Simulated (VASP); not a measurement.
# SiC in VASP: further runs

SiC is run at these levels: PBE+D3(BJ); tasks: single point.

All numbers are computed with VASP 6.6.1; they aren't measurements. Logs are shortened: lines on timing, memory, paths and dates and some standing lists are left out, and cuts for length are marked.

### 1 The cell of the first run

The cell holds a slab with vacuum, 2 atoms: a = 3.149 Å, b = 3.149 Å, c = 17.500 Å, α = 90.00°, β = 90.00°, γ = 120.00°.

### 2 Single point, PBE+D3(BJ)

File INCAR:

```
SYSTEM = SiC
  PREC = Accurate
  ENCUT = 520
  EDIFF = 1E-6
  ISMEAR = 0
  SIGMA = 0.05
  LREAL = .FALSE.
  LASPH = .TRUE.
  NELM = 120
  ALGO = Normal
  ISIF = 2
  LWAVE = .FALSE.
  LCHARG = .FALSE.
  LDIPOL = .TRUE.
  IDIPOL = 3
  DIPOL = 0.5 0.5 0.446
  GGA = PE
  IVDW = 12
  NBANDS = 11
  GGA_COMPAT = .FALSE.
  NELMDL = -8
```

File KPOINTS:

```
Automatic mesh
0
G
  9 9 1
  0 0 0
```

File POSCAR:

```
SiC
1.0
    3.1485984019      0.0000000000      0.0000000000
   -1.5742992010      2.7267662024      0.0000000000
    0.0000000000      0.0000000000     17.5000000000
C Si
1 1
Direct
    0.3333333333      0.6666666667      0.4457142857
    0.6666666667      0.3333333333      0.4457142857
```

Potentials or basis: VASP PAW PBE potentials, release 64 (C, Si).

Command:

```sh
$ cat potpaw_PBE.64/C/POTCAR potpaw_PBE.64/Si/POTCAR > POTCAR
$ mpirun -np 1 vasp_std > vasp.out
```

OUTCAR:

```text
SYSTEM = SiC
   PREC = Accurate
   ENCUT = 520
   EDIFF = 1E-6
   ISMEAR = 0
   LREAL = .FALSE.
   LASPH = .TRUE.
   NELM = 120
   ISIF = 2
   GGA = PE
   IVDW = 12
   NELMDL = -8
 IVDW          = 12

 ion  position               nearest neighbor table
   1  0.333  0.667  0.446-   2 1.82   2 1.82   2 1.82
   2  0.667  0.333  0.446-   1 1.82   1 1.82   1 1.82

  LATTYP: Found a hexagonal cell.
 ALAT       =     3.1485984019
 C/A-ratio  =     5.5580286103

  Lattice vectors:

 A1 = (   3.1485984019,   0.0000000000,   0.0000000000)
 A2 = (  -1.5742992010,   2.7267662024,   0.0000000000)
 A3 = (   0.0000000000,   0.0000000000,  17.5000000000)

Analysis of symmetry for initial positions (statically):
=====================================================================
 Subroutine PRICEL returns:
 Original cell was already a primitive cell.

 Routine SETGRP: Setting up the symmetry group for a
 hexagonal supercell.

 Subroutine GETGRP returns: Found 12 space group operations
 (whereof  6 operations were pure point group operations)
 out of a pool of 24 trial point group operations.

The static configuration has the point symmetry C_3v.
 The point group associated with its full space group is D_3h.

Analysis of symmetry for dynamics (positions and initial velocities):
=====================================================================
 Subroutine PRICEL returns:
 Original cell was already a primitive cell.

 Routine SETGRP: Setting up the symmetry group for a
 hexagonal supercell.

 Subroutine GETGRP returns: Found 12 space group operations
 (whereof  6 operations were pure point group operations)
 out of a pool of 24 trial point group operations.

The dynamic configuration has the point symmetry C_3v.
 The point group associated with its full space group is D_3h.

 Subroutine INISYM returns: Found 12 space group operations
 (whereof  6 operations are pure point group operations),
 and found     1 'primitive' translations

----------------------------------------------------------------------------------------

                                     Primitive cell

  volume of cell :     150.2461

  direct lattice vectors                    reciprocal lattice vectors
     3.148598402  0.000000000  0.000000000     0.317601635  0.183367389  0.000000000
    -1.574299201  2.726766202  0.000000000     0.000000000  0.366734779  0.000000000
     0.000000000  0.000000000 17.500000000     0.000000000  0.000000000  0.057142857

  length of vectors
     3.148598402  3.148598402 17.500000000     0.366734779  0.366734779  0.057142857

  position of ions in fractional coordinates (direct lattice)
     0.333333333  0.666666667  0.445714286
     0.666666667  0.333333333  0.445714286

  ion indices of the primitive-cell ions
   primitive index   ion index
                 1           1
                 2           2

----------------------------------------------------------------------------------------

 KPOINTS: Automatic mesh

Automatic generation of k-mesh.
 Grid dimensions read from file:
 generate k-points for:    9    9    1

 Generating k-lattice:

  Cartesian coordinates                     Fractional coordinates (reciprocal lattice)
     0.035289071  0.020374154  0.000000000     0.111111111  0.000000000  0.000000000
     0.000000000  0.040748309  0.000000000     0.000000000  0.111111111  0.000000000
     0.000000000  0.000000000  0.057142857     0.000000000  0.000000000  1.000000000

  Length of vectors
     0.040748309  0.040748309  0.057142857

  Shift w.r.t. Gamma in fractional coordinates (k-lattice)
     0.000000000  0.000000000  0.000000000

 Subroutine IBZKPT returns following result:
 ===========================================

 Found     12 irreducible k-points:

 Following reciprocal coordinates:
            Coordinates               Weight
  0.000000  0.000000  0.000000      1.000000
  0.111111 -0.000000  0.000000      6.000000
  0.222222  0.000000  0.000000      6.000000
  0.333333 -0.000000  0.000000      6.000000
  0.444444  0.000000  0.000000      6.000000
  0.111111  0.111111  0.000000      6.000000
  0.222222  0.111111  0.000000     12.000000
  0.333333  0.111111  0.000000     12.000000
  0.444444  0.111111  0.000000      6.000000
  0.222222  0.222222  0.000000      6.000000
  0.333333  0.222222  0.000000     12.000000
  0.333333  0.333333  0.000000      2.000000
   k-points           NKPTS =     12   k-points in BZ     NKDIM =     12   number of bands    NBANDS=     11
   number of dos      NEDOS =    301   number of ions     NIONS =      2
   total plane-waves  NPLWV =  80640
   dimension x,y,z NGX =    24 NGY =   24 NGZ =  140
   dimension x,y,z NGXF=    48 NGYF=   48 NGZF=  280
   ions per type =               1   1
   NGX,Y,Z   is equivalent  to a cutoff of  12.67, 12.67, 13.30 a.u.
   NGXF,Y,Z  is equivalent  to a cutoff of  25.34, 25.34, 26.60 a.u.
 SYSTEM =  SiC
   PREC   = accura    normal or accurate (medium, high low for compatibility)
   ISTART =      0    job   : 0-new  1-cont  2-samecut
   ICHARG =      2    charge: 1-file 2-atom 10-const
   ISPIN  =      1    spin polarized calculation?
   LNONCOLLINEAR =      F non collinear calculations
   LSORBIT =      F    spin-orbit coupling
   LASPH  =      T    aspherical Exc in radial PAW
   ENCUT  =  520.0 eV  38.22 Ry    6.18 a.u.   5.85  5.85 32.54*2*pi/ulx,y,z
   NELM   =    120;   NELMIN=  2; NELMDL= -8     # of ELM steps
   EDIFF  = 0.1E-05   stopping-criterion for ELM
   LREAL  =      F    real-space projection
   EDIFFG = 0.1E-04   stopping-criterion for IOM
   NSW    =      0    number of steps for IOM
   IBRION =     -1    ionic relax: 0-MD 1-quasi-New 2-CG
   NFREE  =      0    steps in history (QN), initial steepest desc. (CG)
   ISIF   =      2    stress and relaxation
   ISYM   =      2    0-nonsym 1-usesym 2-fastsym
   POTIM  = 0.5000    time-step for ionic-motion
   TEBEG  =    0.0;   TEEND  =   0.0 temperature during run
   PSTRESS=    0.0 pullay stress
   NELECT =       8.0000    total number of electrons
   NUPDOWN=      -1.0000    fix difference up-down
   EMIN   =  10.00;   EMAX   =-10.00  energy-range for DOS
   EFERMI =   0.00;   METHOD = LEGACY
   ISMEAR =     0;   SIGMA  =   0.05  broadening in eV -4-tet -1-fermi 0-gaus
   EFERMI_NEDOS =   21; number of points for ismear=-14 and -15
   IALGO  =     38    algorithm
   IMIX   =      4    mixing-type and parameters
     AMIX     =   0.40;   BMIX     =  1.00
     AMIX_MAG =   1.60;   BMIX_MAG =  1.00
  volume/ion in A,a.u.               =      75.12       506.96
  Fermi-wavevector in a.u.,A,eV,Ry     =   0.615891  1.163865  5.160983  0.379322
  Thomas-Fermi vector in A             =   1.673423
   LORBIT       =      0    0 simple, 1 ext, 2 COOP (PROOUT), +10 PAW based schemes
   GGA     = PE    functional components
   LHFCALC =     F    Hartree Fock is set to
   AEXX    =    0.0000 exact exchange contribution
   IVDW    =    12    specifies the selected vdW correction
   LEPSILON=     F    determine dielectric tensor
   LRPA    =     F    only Hartree local field effects (RPA)
 non-spin polarized calculation
 Gauss-broadening in eV      SIGMA  =   0.05
  energy-cutoff  :      520.00
  volume of cell :      150.25
 maximum number of plane-waves:      4072
 NGX is ok and might be reduce to    24
   NGX = 11   NGY = 11   NGZ = 65

 dipolmoment           0.000000      0.000000      0.000109 electrons x Angstroem

 number of electron       8.0000001 magnetization

 dipolmoment           0.000000      0.000000     -0.000004 electrons x Angstroem

 Free energy of the ion-electron system (eV)
  ---------------------------------------------------
  ext. energy  EPLUGINS =         0.00000000
  ---------------------------------------------------
  free energy    TOTEN  =       -14.02084446 eV

  energy without entropy =      -14.02084446  energy(sigma->0) =      -14.02084446

 E-fermi :  -2.9735     XC(G=0):  -2.4660

 val. band max:       -3.2011278705   @ k =   0.3333   0.3333   0.0000
 cond. band min:      -0.8102547251   @ k =   0.3333   0.3333   0.0000
 fundamental gap:      2.3908731454
 Fermi energy:        -2.9734635030

 k-point     1 :       0.0000    0.0000    0.0000
  band No.  band energies     occupation
      1     -16.6900      2.00000
      2      -6.8289      2.00000
      3      -4.6038      2.00000
      4      -4.6038      2.00000
      5      -0.2379      0.00000
      6       1.5674      0.00000
      7       1.8483      0.00000
      8       2.6602      0.00000
      9       3.3263      0.00000
     10       3.9416      0.00000
     11       3.9416      0.00000

 k-point     2 :       0.1111   -0.0000    0.0000
  band No.  band energies     occupation
      1     -16.4951      2.00000
      2      -6.6245      2.00000
      3      -5.4584      2.00000
      4      -4.8299      2.00000
      5       0.1015      0.00000
      6       1.7806      0.00000
      7       2.1135      0.00000
      8       2.8787      0.00000
      9       3.4727      0.00000
     10       3.6664      0.00000
     11       4.5539      0.00000

 k-point     3 :       0.2222    0.0000    0.0000
  band No.  band energies     occupation
      1     -15.9236      2.00000
      2      -7.2609      2.00000
      3      -6.0244      2.00000
      4      -5.3222      2.00000
      5       0.6838      0.00000
      6       2.1900      0.00000
      7       2.2953      0.00000
      8       3.0573      0.00000
      9       3.3309      0.00000
     10       4.3408      0.00000
     11       4.7634      0.00000
[... 99 lines left out ...]
 k-point    11 :       0.3333    0.2222    0.0000
  band No.  band energies     occupation
      1     -13.6781      2.00000
      2     -10.4261      2.00000
      3      -7.9950      2.00000
      4      -3.6336      2.00000
      5      -0.5014      0.00000
      6       2.8983      0.00000
      7       4.2963      0.00000
      8       4.6843      0.00000
      9       6.3492      0.00000
     10       6.5331      0.00000
     11       6.9824      0.00000

 k-point    12 :       0.3333    0.3333    0.0000
  band No.  band energies     occupation
      1     -13.3093      2.00000
      2     -10.4865      2.00000
      3      -8.7244      2.00000
      4      -3.2011      2.00000
      5      -0.8103      0.00000
      6       3.6513      0.00000
      7       3.7270      0.00000
      8       5.3586      0.00000
      9       7.1144      0.00000
     10       8.0395      0.00000
     11       8.1785      0.00000

------------------------ aborting loop because EDIFF is reached ----------------------------------------

 vacuum level on the upper side and lower side of the slab       (xc-potential included)        -0.190        -0.193

 Edisp (eV)   -0.23820

 E8    (eV) :    -0.0946

  FORCE on cell =-STRESS in cart. coord.  units (eV):
  Direction    XX          YY          ZZ          XY          YZ          ZX
  --------------------------------------------------------------------------------------
  -------------------------------------------------------------------------------------
  Total      -2.04973    -2.04973    -0.00723     0.00000     0.00000    -0.00000
  in kB     -21.85772   -21.85772    -0.07707     0.00000     0.00000    -0.00000
  external pressure =      -14.60 kB  Pullay stress =        0.00 kB

 VOLUME and BASIS-vectors are now :
 -----------------------------------------------------------------------------
  energy-cutoff  :      520.00
  volume of cell :      150.25
      direct lattice vectors                 reciprocal lattice vectors
     3.148598402  0.000000000  0.000000000     0.317601635  0.183367389  0.000000000
    -1.574299201  2.726766202  0.000000000     0.000000000  0.366734779  0.000000000
     0.000000000  0.000000000 17.500000000     0.000000000  0.000000000  0.057142857

 POSITION                                       TOTAL-FORCE (eV/Angst)
 -----------------------------------------------------------------------------------
     -0.00000      1.81784      7.80000        -0.000000     -0.000000     -0.000000
      1.57430      0.90892      7.80000         0.000000      0.000000      0.000000
 -----------------------------------------------------------------------------------
    total drift:                                0.000000     -0.000000     -0.000043

  FREE ENERGIE OF THE ION-ELECTRON SYSTEM (eV)
  ---------------------------------------------------
  free  energy   TOTEN  =       -14.2590482929 eV

  energy  without entropy=      -14.2590482929  energy(sigma->0) =      -14.25904829

 vacuum level on the upper side and lower side of the slab         1.755         1.753
```

It took 51 s on 1 thread of Intel Xeon 8259CL, shared host; peak memory 0.27 GiB.

Results:

```yaml
Free_energy: -14.2590 eV
Band_gap_on_the_k_mesh: 2.39 eV, direct
Dispersion_energy_per_atom: -0.119 eV
```

### 3 Single point, PBE+D3(BJ)

File INCAR:

```
ALGO = Normal
DIPOL = 0.5 0.5 0.446
EDIFF = 1E-6
ENCUT = 520
GGA = PE
GGA_COMPAT = F
IDIPOL = 3
ISIF = 2
ISMEAR = 0
IVDW = 12
LASPH = T
LCHARG = F
LDIPOL = T
LREAL = F
LWAVE = F
NBANDS = 11
NELM = 120
NELMDL = -8
PREC = Accurate
SIGMA = 0.05
```

File KPOINTS:

```
k-points
0
Gamma
  9 9 1
```

POSCAR is that of step 2.

Potentials or basis: VASP PAW PBE potentials, release 64 (C, Si).

Command:

```sh
$ cat potpaw_PBE.64/C/POTCAR potpaw_PBE.64/Si/POTCAR > POTCAR
$ mpirun -np 1 vasp_std > vasp.out
```

Run time: 53 s. Hardware: 1 thread of Intel Xeon 8259CL, shared host; peak memory 0.27 GiB.

It converged, with:

| Item | Value |
| --- | --- |
| Free energy | -14.2590 eV |
| Band gap on the k mesh | 2.39 eV, direct |
| Dispersion energy per atom | -0.119 eV |

Levels at points of the mesh, in eV from the valence-band top:
```
           k point  band 1  band 2  band 3  band 4  band 5  band 6  band 7  band 8
(0.00, 0.00, 0.00)  -13.49   -3.63   -1.40   -1.40    2.96    4.77    5.05    5.86
```
